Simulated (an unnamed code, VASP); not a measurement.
## One calculation of BSbH2, two programs

```
CELL_PARAMETERS angstrom
3.58237 0.00000 0.00000
-1.79118 3.10242 0.00000
0.00000 0.00000 32.00000
ATOMIC_POSITIONS crystal
B 0.33333 0.66667 0.51039
Sb 0.66667 0.33333 0.48899
H 0.33333 0.66667 0.54805
H 0.66667 0.33333 0.43539
```

Change from the starting cell: biaxial strain -0.040, atoms relaxed.

Alike in both runs: functional PBE; dispersion D3(BJ); k mesh 9 × 9 × 1; occupations gaussian, width 0.02 eV; no spin polarisation.

The unnamed code relaxed the structure, and its values are those at the end. VASP's run is a single point on that final structure, the one shown.

|  | VASP | unnamed code |
| --- | --- | --- |
| version | VASP 6.6.1 | unnamed code |
| potentials or method | VASP PAW PBE potentials, release 64 (B, Sb_d_GW, H), cutoff 420 eV | scalar-relativistic, plane waves, PAW |
| valence electrons in the cell | 20 | 20 |

```csv
,VASP,unnamed code,unnamed code less VASP
gap on the k mesh at the Fermi level (eV),2.76,2.75,-0.004
least direct gap on the mesh (eV),3.05,3.05,-0.001
rms of the force components (eV/Å),0.004,0.003,-0.0009
```

The unnamed code's warnings: stress scf threshold loose.

Spin-orbit coupling is off throughout.
